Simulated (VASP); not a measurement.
# YbB2 (P6/mmm) in VASP: settings compared, part 2 of 3

VASP 6.6.1.

## (3) Single point, PBE, collinear spin, ferromagnetic start

INCAR reads:

```
PREC = Accurate
ENCUT = 520
EDIFF = 1E-6
ISMEAR = 0
SIGMA = 0.1
LREAL = False
LASPH = True
NELM = 150
ALGO = Normal
ISIF = 2
LWAVE = False
LCHARG = False
ISPIN = 2
MAGMOM = 1 0 0
LORBIT = 11
LMAXMIX = 6
GGA = PE
NBANDS = 26
```

KPOINTS reads:

```
Automatic mesh
0
Gamma
  8 8 6
```

POSCAR reads:

```
YbB2
1.0
    3.2503000000      0.0000000000      0.0000000000
   -1.6251500000      2.8148423699      0.0000000000
    0.0000000000      0.0000000000      3.7315000000
Yb B
1 2
Direct
    0.0000000000      0.0000000000      0.0000000000
    0.6666666667      0.3333333333      0.5000000000
    0.3333333333      0.6666666667      0.5000000000
```

Potentials or basis: VASP PAW PBE potentials, release 64 (Yb, B).

The run is started by

```bash
cat potpaw_PBE.64/Yb/POTCAR potpaw_PBE.64/B/POTCAR > POTCAR
mpirun -np 1 vasp_std > vasp.out
```

OUTCAR:

```text
PREC = Accurate
   ENCUT = 520
   EDIFF = 1E-6
   ISMEAR = 0
   LREAL = False
   LASPH = True
   NELM = 150
   ISIF = 2
   ISPIN = 2
   LORBIT = 11
   GGA = PE

 ion  position               nearest neighbor table
   1  0.000  0.000  0.000-   2 2.65   3 2.65   2 2.65   3 2.65   3 2.65   3 2.65   2 2.65   2 2.65
                             2 2.65   2 2.65   3 2.65   3 2.65
   2  0.667  0.333  0.500-   3 1.88   3 1.88   3 1.88   1 2.65   1 2.65   1 2.65   1 2.65   1 2.65
                             1 2.65
   3  0.333  0.667  0.500-   2 1.88   2 1.88   2 1.88   1 2.65   1 2.65   1 2.65   1 2.65   1 2.65
                             1 2.65

[... 1624 lines left out ...]
     3.250300000  0.000000000  0.000000000     0.307663908  0.177629840  0.000000000
    -1.625150000  2.814842370  0.000000000     0.000000000  0.355259680  0.000000000
     0.000000000  0.000000000  3.731500000     0.000000000  0.000000000  0.267988744

 POSITION                                       TOTAL-FORCE (eV/Angst)
 -----------------------------------------------------------------------------------
      0.00000      0.00000      0.00000        -0.000000      0.000000      0.000000
      1.62515      0.93828      1.86575         0.000000      0.000000      0.000000
     -0.00000      1.87656      1.86575        -0.000000     -0.000000     -0.000000
 -----------------------------------------------------------------------------------
    total drift:                               -0.000000      0.000000     -0.000000

  FREE ENERGIE OF THE ION-ELECTRON SYSTEM (eV)
  ---------------------------------------------------
  free  energy   TOTEN  =       -18.1092783792 eV

  energy  without entropy=      -18.0920162953  energy(sigma->0) =      -18.10064734

 total charge

# of ion       s       p       d       f       tot
--------------------------------------------------
    1        2.167   6.179   0.660  13.368  22.374
    2        0.669   1.158   0.000   0.000   1.827
    3        0.669   1.158   0.000   0.000   1.827
--------------------------------------------------
tot          3.505   8.494   0.660  13.368  26.028

 magnetization (x)

# of ion       s       p       d       f       tot
--------------------------------------------------
    1        0.000   0.000   0.001  -0.042  -0.041
    2       -0.000  -0.002   0.000   0.000  -0.002
    3       -0.000  -0.002   0.000   0.000  -0.002
--------------------------------------------------
tot         -0.000  -0.003   0.001  -0.042  -0.045
```

OSZICAR:

```text
N       E                     dE             d eps       ncg     rms          rms(c)
DAV:   1     0.153603296391E+03    0.15360E+03   -0.99910E+03  5932   0.746E+03
DAV:   2     0.206324207663E+00   -0.15340E+03   -0.13899E+03  5464   0.692E+02
DAV:   3    -0.186322211604E+02   -0.18839E+02   -0.18011E+02  5418   0.125E+02
[... 28 lines left out ...]
DAV:  32    -0.181092743031E+02    0.26463E-03   -0.87038E-04  6114   0.841E-01    0.752E-01
DAV:  33    -0.181092750275E+02   -0.72437E-06   -0.94143E-05  6510   0.121E-01    0.100E+00
DAV:  34    -0.181092730895E+02    0.19380E-05   -0.31092E-05  6412   0.179E-01    0.619E-01
DAV:  35    -0.181092774300E+02   -0.43405E-05   -0.69318E-06  3564   0.635E-02    0.111E-01
DAV:  36    -0.181092783792E+02   -0.94918E-06   -0.43446E-06  3678   0.519E-02
   1 F= -.18109278E+02 E0= -.18100647E+02  d E =-.172621E-01  mag=    -0.0454
```

Run time: 97 s. Hardware: 1 thread of Intel Xeon 6975P-C (Granite Rapids), shared host; peak memory 0.21 GiB.

What came out:

| Quantity | Value |
| --- | --- |
| Free energy | -18.1093 eV |
| Pressure | 3.3 GPa |
| Net moment | -0.05 μB per cell |
| Site moments | Yb -0.04; B -0.00 μB |
| Valence electrons inside the program's atomic spheres | Yb 22.37; B 1.83 |

Levels at points of the mesh, in eV from the Fermi level:
Spin up:
| k point | band 11 | band 12 | band 13 | band 14 | band 15 | band 16 | band 17 | band 18 | band 19 | band 20 |
| --- | --- | --- | --- | --- | --- | --- | --- | --- | --- | --- |
| (0.00, 0.00, 0.00) | -0.43 | -0.38 | -0.38 | -0.30 | -0.18 | 0.18 | 6.16 | 6.68 | 6.68 | 6.85 |
| (0.50, 0.00, 0.00) | -0.42 | -0.34 | -0.31 | -0.26 | 0.07 | 0.08 | 3.73 | 5.94 | 7.18 | 7.96 |
| (0.00, 0.00, 0.50) | -0.30 | -0.29 | -0.29 | 0.99 | 0.99 | 3.33 | 3.33 | 4.14 | 4.14 | 4.61 |
| (0.50, 0.00, 0.50) | -0.47 | -0.40 | -0.35 | -0.30 | -0.27 | -0.08 | 5.46 | 6.85 | 9.20 | 9.80 |
Spin down:
```tsv
k point	band 12	band 13	band 14	band 15	band 16	band 17	band 18	band 19
(0.00, 0.00, 0.00)	-0.42	-0.42	-0.34	-0.18	0.15	6.16	6.68	6.68
(0.50, 0.00, 0.00)	-0.38	-0.35	-0.29	0.05	0.07	3.72	5.94	7.17
(0.00, 0.00, 0.50)	-0.33	-0.33	0.97	0.97	3.32	3.32	4.14	4.14
(0.50, 0.00, 0.50)	-0.44	-0.39	-0.34	-0.31	-0.10	5.46	6.85	9.20
```

Caveat: the stress differs along the axes, from 0 to 9 GPa; spin-orbit coupling is left out, which moves the levels of the heavy elements.

## (4) Single point, PBE, collinear spin, ferromagnetic start

INCAR reads:

```
SYSTEM = YbB2
  ALGO = Normal
  EDIFF = 1E-7
  ENCUT = 520
  GGA = PE
  ISIF = 2
  ISMEAR = 0
  ISPIN = 2
  LASPH = .True.
  LCHARG = .False.
  LMAXMIX = 6
  LORBIT = 11
  LREAL = .False.
  LWAVE = .False.
  MAGMOM = 1 0 0
  NBANDS = 26
  NELM = 150
  PREC = Accurate
  SIGMA = 0.1
```

KPOINTS reads:

```
k-points
0
Gamma
  8 8 6
  0 0 0
```

POSCAR is that of step 3.

The run is started by

```bash
cat potpaw_PBE.64/Yb/POTCAR potpaw_PBE.64/B/POTCAR > POTCAR
mpirun -np 1 vasp_std > vasp.out
```

It took 1.9 min on 1 thread of Intel Xeon 6975P-C (Granite Rapids), shared host; peak memory 0.21 GiB.

Results (log left out):

| Item | Value |
| --- | --- |
| Free energy | -18.1093 eV |
| Pressure | 2.7 GPa |
| Band gap on the k mesh | zero (filled and empty bands overlap) |
| Net moment | -0.01 μB per cell |
| Valence electrons inside the program's atomic spheres | Yb 22.38; B 1.83 |

Stress tensor (GPa, compression positive):
```
-0.18  0.00  0.00
 0.00 -0.18  0.00
 0.00  0.00  8.31
```

Levels at points of the mesh, in eV from the Fermi level:
Spin up:
```
           k point  band 13  band 14  band 15  band 16  band 17  band 18
(0.00, 0.00, 0.00)    -0.40    -0.32    -0.18     0.17     6.16     6.68
(0.50, 0.00, 0.00)    -0.33    -0.27     0.07     0.07     3.73     5.94
(0.00, 0.00, 0.50)    -0.30     0.98     0.98     3.33     3.33     4.14
(0.50, 0.00, 0.50)    -0.37    -0.32    -0.29    -0.08     5.46     6.85
```
Spin down:
| k point | band 12 | band 13 | band 14 | band 15 | band 16 | band 17 | band 18 | band 19 |
| --- | --- | --- | --- | --- | --- | --- | --- | --- |
| (0.00, 0.00, 0.00) | -0.40 | -0.40 | -0.32 | -0.18 | 0.16 | 6.16 | 6.68 | 6.68 |
| (0.50, 0.00, 0.00) | -0.36 | -0.33 | -0.28 | 0.07 | 0.07 | 3.72 | 5.94 | 7.18 |
| (0.00, 0.00, 0.50) | -0.31 | -0.31 | 0.98 | 0.98 | 3.33 | 3.33 | 4.14 | 4.14 |
| (0.50, 0.00, 0.50) | -0.42 | -0.37 | -0.32 | -0.29 | -0.09 | 5.46 | 6.85 | 9.20 |

Caveat: the stress differs along the axes, from -0 to 8 GPa; spin-orbit coupling is left out, which moves the levels of the heavy elements. The state reached can hang on the start; a lower one may exist.

## (5) Single point, r2SCAN, collinear spin, ferromagnetic start

POSCAR is that of step 4.

INCAR.step1 reads:

```
SYSTEM = YbB2
PREC = Accurate
ENCUT = 520
ISMEAR = -1
SIGMA = 0.05
LREAL = .False.
LASPH = .True.
NELM = 150
ISPIN = 2
MAGMOM = 1 0 0
LMAXMIX = 6
NBANDS = 26
GGA = PE
ALGO = Normal
EDIFF = 1E-4
LWAVE = .True.
LCHARG = .False.
```

INCAR.step2 reads:

```
SYSTEM = YbB2
PREC = Accurate
ENCUT = 520
EDIFF = 1E-6
ISMEAR = -1
SIGMA = 0.05
LREAL = .False.
LASPH = .True.
NELM = 150
ALGO = Normal
ISIF = 2
LWAVE = .False.
LCHARG = .False.
ISPIN = 2
MAGMOM = 1 0 0
LORBIT = 11
LMAXMIX = 6
METAGGA = R2SCAN
LMIXTAU = .True.
NBANDS = 26
ISTART = 1
```

KPOINTS reads:

```
Automatic mesh
0
Gamma
  8 8 7
  0 0 0
```

The run is started by

```bash
cat potpaw_PBE.64/Yb/POTCAR potpaw_PBE.64/B/POTCAR > POTCAR
cp INCAR.step1 INCAR
mpirun -np 1 vasp_std > vasp.out
cp INCAR.step2 INCAR
mpirun -np 1 vasp_std > vasp.out
```

Wall time 5.8 min (1 thread of Intel Xeon 6975P-C (Granite Rapids), shared host); peak memory 0.22 GiB.

The run converged. Its results:

```yaml
Free_energy: -51.7109 eV
Pressure: 2.3 GPa
Net_moment: -0.36 μB per cell
Site_moments: Yb -0.34; B -0.01 μB
Valence_electrons_inside_the_program's_atomic_spheres: Yb 22.23; B 1.84
```

Stress tensor (GPa, compression positive):
```
-0.40  0.00  0.00
 0.00 -0.40  0.00
 0.00  0.00  7.72
```

Levels at points of the mesh, in eV from the Fermi level:
Spin up:
```csv
k point,band 12,band 13,band 14,band 15,band 16,band 17,band 18,band 19
"(0.00, 0.00, 0.00)",-0.41,-0.31,-0.31,-0.03,0.17,6.32,6.99,6.99
"(0.50, 0.00, 0.00)",-0.31,-0.24,-0.13,0.12,0.13,3.84,6.17,7.62
```
Spin down:
| k point | band 11 | band 12 | band 13 | band 14 | band 15 | band 16 | band 17 | band 18 | band 19 | band 20 |
| --- | --- | --- | --- | --- | --- | --- | --- | --- | --- | --- |
| (0.00, 0.00, 0.00) | -0.72 | -0.71 | -0.60 | -0.60 | -0.08 | 0.05 | 6.31 | 6.95 | 6.95 | 7.18 |
| (0.50, 0.00, 0.00) | -0.86 | -0.69 | -0.69 | -0.56 | -0.22 | 0.17 | 3.80 | 6.15 | 7.61 | 8.36 |

Caveat: the stress differs along the axes, from -0 to 8 GPa; the PAW data sets were made with another functional, which shifts forces and pressure a little; spin-orbit coupling is left out, which moves the levels of the heavy elements. The state reached can hang on the start; a lower one may exist.

## (6) Single point, PBE, collinear spin, ferromagnetic start

INCAR reads:

```
  PREC = Accurate
  ENCUT = 520
  EDIFF = 1E-6
  ISMEAR = 1
  SIGMA = 0.1
  LREAL = False
  LASPH = True
  NELM = 150
  ALGO = Normal
  ISIF = 2
  LWAVE = False
  LCHARG = True
  ISPIN = 2
  MAGMOM = 1 0 0
  LORBIT = 11
  LMAXMIX = 6
  GGA = PE
  LELF = True
  LVHAR = True
  NBANDS = 26
```

KPOINTS reads:

```
regular mesh
0
Gamma
  11 11 8
```

POSCAR is that of step 5.

Potentials or basis: VASP PAW PBE potentials, release 64 (Yb, B).

The run is started by

```bash
cat potpaw_PBE.64/Yb/POTCAR potpaw_PBE.64/B/POTCAR > POTCAR
mpirun -np 1 vasp_std > vasp.out
```

OUTCAR:

```text
PREC = Accurate
   ENCUT = 520
   EDIFF = 1E-6
   ISMEAR = 1
   LREAL = False
   LASPH = True
   NELM = 150
   ISIF = 2
   ISPIN = 2
   LORBIT = 11
   GGA = PE

 ion  position               nearest neighbor table
   1  0.000  0.000  0.000-   2 2.65   3 2.65   2 2.65   3 2.65   3 2.65   3 2.65   2 2.65   2 2.65
                             2 2.65   2 2.65   3 2.65   3 2.65
   2  0.667  0.333  0.500-   3 1.88   3 1.88   3 1.88   1 2.65   1 2.65   1 2.65   1 2.65   1 2.65
                             1 2.65
   3  0.333  0.667  0.500-   2 1.88   2 1.88   2 1.88   1 2.65   1 2.65   1 2.65   1 2.65   1 2.65
                             1 2.65

  LATTYP: Found a hexagonal cell.
 ALAT       =     3.2503000000
 C/A-ratio  =     1.1480478725

  Lattice vectors:

 A1 = (   3.2503000000,   0.0000000000,   0.0000000000)
 A2 = (  -1.6251500000,   2.8148423699,   0.0000000000)
 A3 = (   0.0000000000,   0.0000000000,   3.7315000000)

Analysis of symmetry for initial positions (statically):
=====================================================================
 Subroutine PRICEL returns:
 Original cell was already a primitive cell.

 Routine SETGRP: Setting up the symmetry group for a
 hexagonal supercell.

 Subroutine GETGRP returns: Found 24 space group operations
 (whereof 24 operations were pure point group operations)
 out of a pool of 24 trial point group operations.

The static configuration has the point symmetry D_6h.

Analysis of symmetry for dynamics (positions and initial velocities):
=====================================================================
 Subroutine PRICEL returns:
 Original cell was already a primitive cell.

 Routine SETGRP: Setting up the symmetry group for a
 hexagonal supercell.

 Subroutine GETGRP returns: Found 24 space group operations
 (whereof 24 operations were pure point group operations)
 out of a pool of 24 trial point group operations.

[... 158 lines left out ...]
 Free energy of the ion-electron system (eV)
  ---------------------------------------------------
  ext. energy  EPLUGINS =         0.00000000
  ---------------------------------------------------
  free energy    TOTEN  =       -18.10210533 eV

  energy without entropy =      -18.10322770  energy(sigma->0) =      -18.10247945

 E-fermi :   4.0743     XC(G=0): -12.3089

 val. band max:        4.0699590462   @ k =   0.3636   0.0909   0.5000
 cond. band min:       4.0749965542   @ k =   0.1818   0.0000   0.0000
 fundamental gap:      0.0050375079
 Fermi energy:         4.0743055305

 spin component 1

 k-point     1 :       0.0000    0.0000    0.0000
  band No.  band energies     occupation
      1     -46.7199      1.00000
      2     -18.9305      1.00000
      3     -18.5723      1.00000
      4     -18.5723      1.00000
      5      -7.0194      1.00000
      6       2.6149      1.00000
[... 685 lines left out ...]
     25      16.8646      0.00000
     26      23.2168      0.00000

 [... further k-points ...]

 spin component 2

 k-point     1 :       0.0000    0.0000    0.0000
  band No.  band energies     occupation
      1     -46.7558      1.00000
      2     -18.9554      1.00000
      3     -18.5954      1.00000
      4     -18.5954      1.00000
      5      -7.0283      1.00000
      6       2.5961      1.00000
[... 685 lines left out ...]
     25      16.8551      0.00000
     26      23.2071      0.00000

 [... further k-points ...]
[... 5 lines left out ...]
  --------------------------------------------------------------------------------------
  -------------------------------------------------------------------------------------
  Total       -0.1012620     -0.1012620      1.7201177      0.0000000      0.0000000      0.0000000
  in kB       -4.7522131     -4.7522131     80.7249491      0.0000000      0.0000000      0.0000000
  external PRESSURE =      23.7401743 kB  Pullay stress =       0.0000000 kB

 VOLUME and BASIS-vectors are now :
 -----------------------------------------------------------------------------
  energy-cutoff  :      520.00
  volume of cell :       34.14
      direct lattice vectors                 reciprocal lattice vectors
     3.250300000  0.000000000  0.000000000     0.307663908  0.177629840  0.000000000
    -1.625150000  2.814842370  0.000000000     0.000000000  0.355259680  0.000000000
     0.000000000  0.000000000  3.731500000     0.000000000  0.000000000  0.267988744

 POSITION                                       TOTAL-FORCE (eV/Angst)
 -----------------------------------------------------------------------------------
      0.00000      0.00000      0.00000        -0.000000      0.000000      0.000000
      1.62515      0.93828      1.86575         0.000000      0.000000      0.000000
     -0.00000      1.87656      1.86575        -0.000000     -0.000000      0.000000
 -----------------------------------------------------------------------------------
    total drift:                               -0.000000      0.000000     -0.000000

  FREE ENERGIE OF THE ION-ELECTRON SYSTEM (eV)
  ---------------------------------------------------
  free  energy   TOTEN  =       -18.1021053277 eV

  energy  without entropy=      -18.1032277009  energy(sigma->0) =      -18.10247945

 total charge

# of ion       s       p       d       f       tot
--------------------------------------------------
    1        2.167   6.179   0.658  13.372  22.376
    2        0.669   1.157   0.000   0.000   1.827
    3        0.669   1.157   0.000   0.000   1.827
--------------------------------------------------
tot          3.506   8.493   0.658  13.372  26.030

 magnetization (x)

# of ion       s       p       d       f       tot
--------------------------------------------------
    1        0.000   0.001   0.001  -0.085  -0.083
    2       -0.000  -0.005   0.000   0.000  -0.005
    3       -0.000  -0.005   0.000   0.000  -0.005
--------------------------------------------------
tot         -0.000  -0.009   0.001  -0.085  -0.093
```

stdout:

```text
POSCAR found type information on POSCAR YbB
 POSCAR found :  2 types and       3 ions
 scaLAPACK will be used
 LDA part: xc-table for (Slater+PW92), standard interpolation
 POSCAR, INCAR and KPOINTS ok, starting setup
 FFT: planning ... GRIDC
 FFT: planning ... GRID_SOFT
 FFT: planning ... GRID
 WAVECAR not read
 entering main loop
```

It took 2.7 min on 1 thread of Intel Xeon 6975P-C (Granite Rapids), shared host; peak memory 0.26 GiB.

Results:

```
Free energy                                           : -18.1021 eV
Pressure                                              : 2.4 GPa
Net moment                                            : -0.10 μB per cell
Site moments                                          : Yb -0.08; B -0.01 μB
Valence electrons inside the program's atomic spheres : Yb 22.38; B 1.83
```

Stress tensor (GPa, compression positive):
```
-0.48  0.00  0.00
 0.00 -0.48  0.00
 0.00  0.00  8.07
```

Levels at points of the mesh, in eV from the Fermi level:
Spin up:
| k point | band 12 | band 13 | band 14 | band 15 | band 16 | band 17 | band 18 | band 19 |
| --- | --- | --- | --- | --- | --- | --- | --- | --- |
| (0.00, 0.00, 0.00) | -0.34 | -0.34 | -0.29 | -0.19 | 0.21 | 6.16 | 6.69 | 6.69 |
| (0.00, 0.00, 0.50) | -0.25 | -0.25 | 1.00 | 1.00 | 3.33 | 3.33 | 4.13 | 4.13 |
Spin down:
```
           k point  band 11  band 12  band 13  band 14  band 15  band 16  band 17  band 18  band 19  band 20
(0.00, 0.00, 0.00)    -0.47    -0.41    -0.41    -0.35    -0.18     0.16     6.15     6.67     6.67     6.84
(0.00, 0.00, 0.50)    -0.35    -0.32    -0.32     0.96     0.96     3.32     3.32     4.13     4.13     4.61
```

Caveat: the stress differs along the axes, from -0 to 8 GPa; spin-orbit coupling is left out, which moves the levels of the heavy elements.

[end of part 2 of 3]

The gap in the log of VASP goes by the Fermi energy; the results here count the filled bands.